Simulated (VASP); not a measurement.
Write the native input for VASP 6.6.1 that does the following.

```
Task                   : single point
Functional             : PBE
Potentials or basis    : VASP PAW PBE potentials, release 64 (Ru_pv)
Cutoff                 : 520 eV
k mesh                 : 24 × 24 × 14
Occupations            : gaussian, width 0.15 eV
Spin                   : no spin polarisation
Dipole correction      : no
Further INCAR settings : ALGO = Fast; EDIFF = 1e-07; NBANDS = 21
```

The structure of Ru lies in POSCAR:

```
Ru
1.0
    2.7200250909      0.0000000000      0.0000000000
   -1.3600125454      2.3556108276      0.0000000000
    0.0000000000      0.0000000000      4.2967694965
Ru
2
Direct
    0.3333333333      0.6666666667      0.2849099481
    0.6666666667      0.3333333333      0.7150900519
```

This cell differs from its parent crystal: atoms displaced along a vibrational mode.

The input as run:

INCAR

```
PREC     = Accurate       # precision mode
ENCUT    = 520            # plane-wave cutoff, eV
EDIFF    = 1E-7           # SCF threshold, eV
ISMEAR   = 0              # smearing method
SIGMA    = 0.15           # smearing width, eV
LREAL    = False          # projectors in reciprocal space
LASPH    = True           # aspherical terms in the spheres
NELM     = 100            # most SCF steps
ALGO     = Fast           # electronic algorithm
ISIF     = 2              # what is computed and relaxed
LWAVE    = False          # write WAVECAR
LCHARG   = False          # write CHGCAR
GGA      = PE             # functional
NBANDS   = 21             # bands
```

KPOINTS

```
Automatic mesh
0
Gamma
  24 24 14
```

Potentials or basis: VASP PAW PBE potentials, release 64 (Ru_pv).

Command:

```console
$ cat potpaw_PBE.64/Ru_pv/POTCAR > POTCAR
$ mpirun -np 1 vasp_std > vasp.out
```

Results of the run:

```yaml
Pressure: 16.6 GPa
Largest_force: 4.498 eV/Å
Band_gap_on_the_k_mesh: zero (bands 14 and 15 overlap by 2.53 eV)
```

Caveat: the cell differs from its parent crystal (atoms displaced along a vibrational mode); the stress differs along the axes, from 9 to 31 GPa; forces of over 1 eV/Å act on the atoms, so gaps and moduli don't describe the material at rest.

Run time: 3.9 min on 1 thread of Intel(R) Xeon(R) Platinum 8488C (Sapphire Rapids), on a shared host, peak memory 0.43 GiB.
